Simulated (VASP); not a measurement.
Wanted: the native input for a VASP 6.6.1 run.

- Task: single point
- Functional: PBE
- Potentials or basis: VASP PAW PBE potentials, release 64 (Zn, Te, O)
- Cutoff: 600 eV
- k mesh: 3 × 3 × 1
- Occupations: gaussian, width 0.15 eV
- Spin: no spin polarisation
- Dipole correction: no
- Further INCAR settings: ALGO = Normal; EDIFF = 1e-06; NBANDS = 46

The structure of Zn4Te3O lies in POSCAR:

```
Zn4Te3O
1.0
    4.2026125270      0.0000000000      0.0000000000
   -2.1013062635      3.6395692106      0.0000000000
    0.0000000000      0.0000000000     13.3514745337
Zn Te O
4 3 1
Direct
    0.0000000000      0.0000000000      0.1457370467
    0.3333333333      0.6666666667      0.9772791166
    0.3333333333      0.6666666667      0.4269739048
    0.0000000000      0.0000000000      0.7034987211
    0.3333333333      0.6666666667      0.2288488648
    0.0000000000      0.0000000000      0.5036784098
    0.3333333333      0.6666666667      0.7781354462
    0.0000000000      0.0000000000      0.0028484901
```

These files were run (other wordings do the same):

INCAR

```
ALGO = Normal ; EDIFF = 1E-6
ENCUT = 600 ; GGA = PE
GGA_COMPAT = False ; ISIF = 2
ISMEAR = 0 ; LASPH = True
LCHARG = False ; LREAL = False
LWAVE = False ; NBANDS = 46
NELM = 120 ; PREC = Accurate
SIGMA = 0.15
```

KPOINTS

```
k-points
0
Gamma
  3 3 1
```

Potentials or basis: VASP PAW PBE potentials, release 64 (Zn, Te, O).

Command:

```sh
$ cat potpaw_PBE.64/Zn/POTCAR potpaw_PBE.64/Te/POTCAR potpaw_PBE.64/O/POTCAR > POTCAR
$ mpirun -np 1 vasp_std > vasp.out
```

It gave:

```yaml
Pressure: 0.2 GPa
Largest_force: 0.106 eV/Å
Band_gap_on_the_k_mesh: zero (filled and empty bands touch)
```

Caveat: the k points lie up to 0.58 Å⁻¹ apart; semilocal functionals underestimate gaps, and a narrow one can read as zero; spin-orbit coupling is left out, which moves the levels of the heavy elements.

It took 51 s on 1 thread of Intel Xeon 8481C (shared host), peak memory 0.37 GiB.
